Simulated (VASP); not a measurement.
## Ti3H: single point with PBE

The system is Ti3H, a slab with vacuum.

```
Ti H
1.0
     4.60374    0.00000    0.00000
    -2.30187    3.98696    0.00000
     0.00000    0.00000   22.49682
Ti H
6 2
Direct
  0.66667 0.33333 0.17780
  0.33333 0.66667 0.21957
  0.00000 0.00000 0.26135
  0.66667 0.33333 0.29805
  0.33333 0.66667 0.33046
  0.00000 0.00000 0.37769
  0.37173 0.00000 0.44037
  0.62827 0.00000 0.44037
```

```json
{"Program": "VASP 6.6.1", "Task": "single point", "Functional": "PBE", "Potentials or basis": "VASP PAW PBE potentials, release 64 (Ti_sv, H)", "Cutoff": "520 eV", "k mesh": "6 × 6 × 1", "Occupations": "gaussian, width 0.1 eV", "Spin": "no spin polarisation"}
```

The largest force is 1.627 eV/Å and the band gap on the k mesh is zero (bands 37 and 38 overlap by 0.21 eV).

Forces in eV/Å, atoms in the order of the input:
```
Ti   0.000 -0.054  0.124
Ti   0.000  0.018  0.398
Ti   0.000  0.011 -0.534
Ti   0.000  0.099 -0.394
Ti   0.000  0.302  0.788
Ti   0.000  0.140  0.308
H    1.569 -0.258 -0.345
H   -1.569 -0.258 -0.345
```

Levels at points of the mesh, in eV from the Fermi level:
```
           k point  band 35  band 36  band 37  band 38  band 39  band 40
(0.00, 0.00, 0.00)    -0.47    -0.19    -0.17    -0.11     0.01     0.06
(0.50, 0.00, 0.00)    -0.37    -0.24    -0.13    -0.01     0.18     0.38
(0.00, 0.50, 0.00)    -0.32    -0.24    -0.10     0.02     0.17     0.29
```

Wall time 6.6 min on 1 thread of AMD EPYC 9R45 96-Core Processor (Zen 5) (shared host), peak memory 0.53 GiB.
